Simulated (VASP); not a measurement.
Wanted: the native input for a VASP 6.6.1 run.

| Item | Value |
| --- | --- |
| Task | single point |
| Functional | PBE |
| Potentials or basis | VASP PAW PBE potentials, release 64 (Cd, Te) |
| Cutoff | 500 eV |
| k mesh | 10 × 10 × 10 |
| Occupations | gaussian, width 0.02 eV |
| Spin | no spin polarisation |
| Dipole correction | no |
| Further INCAR settings | ALGO = Normal; EDIFF = 1e-06; NBANDS = 16 |

The structure of CdTe lies in POSCAR:

```
CdTe
1.0
    0.0000000000      3.3092233058      3.3092233058
    3.3092233058      0.0000000000      3.3092233058
    3.3092233058      3.3092233058      0.0000000000
Cd Te
1 1
Direct
    0.0000000000      0.0000000000      0.0000000000
    0.2500000000      0.2500000000      0.2500000000
```

One way to write it, as run:

INCAR

```
SYSTEM = CdTe
PREC     = Accurate       ! precision mode
ENCUT    = 500            ! plane-wave cutoff, eV
EDIFF    = 1E-6           ! SCF threshold, eV
ISMEAR   = 0              ! smearing method
SIGMA    = 0.02           ! smearing width, eV
LREAL    = .FALSE.        ! projectors in reciprocal space
LASPH    = .TRUE.         ! aspherical terms in the spheres
NELM     = 120            ! most SCF steps
ALGO     = Normal         ! electronic algorithm
ISIF     = 2              ! what is computed and relaxed
LWAVE    = .FALSE.        ! write WAVECAR
LCHARG   = .FALSE.        ! write CHGCAR
GGA      = PE             ! functional
NBANDS   = 16             ! bands
GGA_COMPAT= .FALSE.
```

KPOINTS

```
Automatic mesh
0
G
  10 10 10
  0 0 0
```

Potentials or basis: VASP PAW PBE potentials, release 64 (Cd, Te).

Launch:

```bash
$ cat potpaw_PBE.64/Cd/POTCAR potpaw_PBE.64/Te/POTCAR > POTCAR
$ mpirun -np 1 vasp_std > vasp.out
```

Results of the run:

The pressure is 0.1 GPa. The band gap on the k mesh is 0.58 eV.

Caveat: semilocal functionals underestimate gaps, and a narrow one can read as zero; spin-orbit coupling is left out, which moves the levels of the heavy elements.

Wall time 42 s on 1 thread of Intel Xeon 8481C (shared host), peak memory 0.23 GiB.
